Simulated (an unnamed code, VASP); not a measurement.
## Two plane-wave programs on Fe

The input INCAR:

```
SYSTEM = Fe
ALGO     = Normal         ! electronic algorithm
EDIFF    = 1E-6           ! SCF threshold, eV
ENCUT    = 600            ! plane-wave cutoff, eV
GGA      = RE             ! functional
GGA_COMPAT= .FALSE.      
ISIF     = 2              ! what is computed and relaxed
ISMEAR   = -1             ! smearing method
ISPIN    = 2              ! spin polarisation
LASPH    = .TRUE.         ! aspherical terms in the spheres
LCHARG   = .FALSE.        ! write CHGCAR
LMAXMIX  = 4              ! l up to which the mixer works
LORBIT   = 11             ! projections on sites
LREAL    = .FALSE.        ! projectors in reciprocal space
LWAVE    = .FALSE.        ! write WAVECAR
MAGMOM   = -2.213 -2.213  ! initial moments
NBANDS   = 19             ! bands
NELM     = 200            ! most SCF steps
PREC     = Accurate       ! precision mode
SIGMA    = 0.05           ! smearing width, eV
```

The input KPOINTS:

```
k-points
0
G
  18 18 18
  0 0 0
```

File POSCAR:

```
Fe
1.0
    2.7023538267      0.0000000000      0.0000000000
    0.0000000000      2.7023538267      0.0000000000
    0.0000000000      0.0000000000      2.7023538267
Fe
2
Direct
    0.0000000000      0.0000000000      0.0000000000
    0.5000000000      0.5000000000      0.5000000000
```

Input for the unnamed code:

```yaml
crystal:
  lattice:
    - [2.7023538267, 0.0, 0.0]
    - [0.0, 2.7023538267, 0.0]
    - [0.0, 0.0, 2.7023538267]
  atoms:
    - { symbol: Fe, position: [0.0, 0.0, 0.0], spin: -2.213 }
    - { symbol: Fe, position: [0.5, 0.5, 0.5], spin: -2.213 }
hamiltonian:
  xc: revpbe
  pseudopotentials:
    kind: paw
    paw:
      Fe: "pseudopotentials/Fe.paw"
basis:
  ecutwfc: 420
  fft_grid_basis: typed
kpoints:
  mp_grid: { grid: [18, 18, 18], shift: [0, 0, 0] }
magnetization:
  spin_polarized: true
scf:
  occupations: { method: fermi_dirac, width: 0.05 }
output:
  stress: true
```

Alike in both runs: task single point; functional revPBE; k mesh 18 × 18 × 18; occupations fermi-dirac, width 0.05 eV; collinear spin.

```csv
,VASP,unnamed code
version,VASP 6.6.1,unnamed code
potentials or method,"VASP PAW PBE potentials, release 64 (Fe)","plane waves (420 eV) with PAW, scalar-relativistic"
plane-wave cutoff (eV),600,420
valence electrons in the cell,16,32
```

```csv
,VASP,unnamed code,unnamed code less VASP
net moment per atom (μB),1.98,1.96,-0.013
size of the moment on the site where the two differ most (μB),1.95,1.99,+0.038
```

VASP's potentials were made for PBE, not for revPBE. Site moments also hang on the region over which each program counts them. VASP's potentials hold 16 valence electrons a cell and the unnamed code's 32, so a difference there can come from the potentials and not from the codes.
